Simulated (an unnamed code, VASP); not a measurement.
## SnAs2 in VASP and in the unnamed code

```xyz
3
Lattice="0.0000 3.4542 3.4542 3.4542 0.0000 3.4542 3.4542 3.4542 0.0000" Properties=species:S:1:pos:R:3 pbc="T T T"
Sn    0.0000    0.0000    0.0000
As    3.4542    3.4542    3.4542
As    1.7271    1.7271    1.7271
```

Alike in both runs: task single point; functional PBE; k mesh 4 × 4 × 4; occupations gaussian, width 0.1 eV; no spin polarisation.

|  | VASP | unnamed code |
| --- | --- | --- |
| version | VASP 6.6.1 | unnamed code |
| potentials or method | VASP PAW PBE potentials, release 64 (Sn_d, As) | scalar-relativistic, plane waves, PAW |
| plane-wave cutoff (eV) | 520 | 420 |
| valence electrons in the cell | 24 | 44 |

|  | VASP | unnamed code | unnamed code less VASP |
| --- | --- | --- | --- |
| gap on the k mesh at the Fermi level (eV) | none | none | - |
| pressure (GPa) | -3.1 | -3.1 | -0.01 |

A gap of «none» marks a metal or a gap that the smearing closes. VASP's potentials hold 24 valence electrons a cell and the unnamed code's 44, so a difference there can come from the potentials and not from the codes.

The k mesh is coarse, so the values compare programs but aren't converged.

Run times:

|  | VASP | unnamed code |
| --- | --- | --- |
| wall time | not given | 2.1 s |
| run on | 1 core | 1 thread |
| processor | Intel Xeon 6975P-C (Granite Rapids) | Arm Neoverse V1 |
| launch command | `mpirun -np 1 vasp_std > vasp.out` | `dft run input.yaml --threads 1 --pin off --max-ram 2560MiB --backend cpu --events-out ev --progress --plain --runs-dir out` |

Each run was timed once on a host shared with other jobs, which can slow it. A run may also have computed things that aren't shown. The unnamed code was a development build.
